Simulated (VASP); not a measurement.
A run of VASP 6.6.1 is set up as follows.

Contents of INCAR:

```
ALGO = Normal
DIPOL = 0.5 0.5 0.496
EDIFF = 1E-6
ENCUT = 420
GGA = PE
GGA_COMPAT = False
IDIPOL = 3
ISIF = 2
ISMEAR = 0
IVDW = 12
LASPH = True
LCHARG = False
LDIPOL = True
LREAL = False
LWAVE = False
NBANDS = 13
NELM = 120
NELMDL = -8
PREC = Accurate
SIGMA = 0.1
```

The input KPOINTS:

```
k-points
0
Gamma
  6 6 1
```

File POSCAR:

```
BSbH2
1.0
    3.7315640658      0.0000000000      0.0000000000
   -1.8657820329      3.2316292768      0.0000000000
    0.0000000000      0.0000000000     32.0000000000
B Sb H
1 1 2
Direct
    0.3333333333      0.6666666667      0.5095889942
    0.6666666667      0.3333333333      0.4897353993
    0.3333333333      0.6666666667      0.5473181306
    0.6666666667      0.3333333333      0.4361699760
```

Potentials or basis: VASP PAW PBE potentials, release 64 (B, Sb, H).

The run is started by

```console
$ cat potpaw_PBE.64/B/POTCAR potpaw_PBE.64/Sb/POTCAR potpaw_PBE.64/H/POTCAR > POTCAR
$ mpirun -np 1 vasp_std > vasp.out
```

Question: Estimate the dispersion energy per atom.

Answer: -0.097 eV.

Question: What does it give for the band gap on the k mesh?

Answer: 2.69 eV, direct.

Question: Predict the largest force.

Answer: 0.129 eV/Å.

Forces in eV/Å, atoms in the order of the input:
```
B    0.000  0.000  0.017
Sb   0.000  0.000  0.107
H    0.000  0.000  0.005
H    0.000  0.000 -0.129
```

Caveat: spin-orbit coupling is left out, which moves the levels of the heavy elements.

The PBE+D3(BJ) single point behind this (4 atoms in its input) took 52 s on one MPI rank of Intel Xeon 6975P-C (Granite Rapids). The host was shared, so the time is rough.
